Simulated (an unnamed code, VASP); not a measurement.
## Two plane-wave programs on C

```
C
1.0
     3.93950    0.00000    0.00000
    -1.96975    3.41171    0.00000
     0.00000    0.00000    3.78869
C
6
Cartesian
  2.3522 1.3581 0.6314
  1.5873 1.3581 3.1572
  1.9698 0.6956 1.8943
  -0.3825 2.0536 0.6314
  0.3825 2.0536 3.1572
  0.0000 2.7161 1.8943
```

Alike in both runs: functional PBE; k mesh 6 × 6 × 6; occupations gaussian, width 0.1 eV; no spin polarisation.

The unnamed code relaxed the structure, and its values are those at the end. VASP's run is a single point on that final structure, the one shown.

```csv
,VASP,unnamed code
version,VASP 6.6.1,unnamed code
potentials or method,"VASP PAW PBE potentials, release 64 (C)","scalar-relativistic, plane waves, PAW"
plane-wave cutoff (eV),520,420
valence electrons in the cell,24,24
```

|  | VASP | unnamed code | unnamed code less VASP |
| --- | --- | --- | --- |
| gap on the k mesh at the Fermi level (eV) | none | none | - |
| pressure (GPa) | 0.4 | 0.0 | -0.40 |
| rms of the force components (eV/Å) | 0.015 | 0.000 | -0.0142 |

A gap of «none» marks a metal or a gap that the smearing closes.

Cost of the runs:

|  | unnamed code | VASP |
| --- | --- | --- |
| wall time | 8.5 s | not given |
| run on | 1 thread | 1 core |
| processor | AMD EPYC 9R45 (Zen 5) | AMD EPYC 7R43 (Zen 3) |
| launch command | `dft run input.yaml --threads 1 --pin off --max-ram 2560MiB --backend cpu --events-out ev --progress --plain --runs-dir out` | `mpirun -np 1 vasp_std > vasp.out` |

Each run was timed once on a shared host, so it is rough. The unnamed code's time covers its whole relaxation, of 8 steps. The unnamed code was a development build.
